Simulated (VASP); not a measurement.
Write the native input for VASP 6.6.1 that does the following.

- Task: single point
- Functional: PBE
- Potentials or basis: VASP PAW PBE potentials, release 64 (Ba_sv)
- Cutoff: 520 eV
- k mesh: 18 × 18 × 18
- Occupations: gaussian, width 0.15 eV
- Spin: no spin polarisation
- Dipole correction: no
- Further INCAR settings: ALGO = Fast; EDIFF = 1e-06; NBANDS = 11

The structure of Ba lies in POSCAR:

```
Ba
1.0
   -2.6315542474      2.5115485162      2.5115485162
    2.5115485162     -2.6315542474      2.5115485162
    2.5115485162      2.5115485162     -2.6315542474
Ba
1
Direct
    0.0000000000      0.0000000000      0.0000000000
```

This cell differs from its parent crystal: ratio of the length along [111] to the lengths across it x 0.93, volume and fractional coordinates fixed.

The input as run:

INCAR

```
  PREC = Accurate
  ENCUT = 520
  EDIFF = 1E-6
  ISMEAR = 0
  SIGMA = 0.15
  LREAL = False
  LASPH = True
  NELM = 80
  ALGO = Fast
  ISIF = 2
  LWAVE = False
  LCHARG = True
  GGA = PE
  LELF = True
  LVHAR = True
  NBANDS = 11
```

KPOINTS

```
Automatic mesh
0
Gamma
  18 18 18
```

Potentials or basis: VASP PAW PBE potentials, release 64 (Ba_sv).

Command:

```bash
$ cat potpaw_PBE.64/Ba_sv/POTCAR > POTCAR
$ mpirun -np 1 vasp_std > vasp.out
```

Results of the run:

| Item | Value |
| --- | --- |
| Pressure | 0.1 GPa |
| Band gap on the k mesh | zero (bands 5 and 6 overlap by 0.94 eV) |

Caveat: spin-orbit coupling is left out, which moves the levels of the heavy elements.

It took 2.3 min on 1 thread of Intel(R) Xeon(R) 6975P-C (Granite Rapids), on a shared host, peak memory 0.52 GiB.
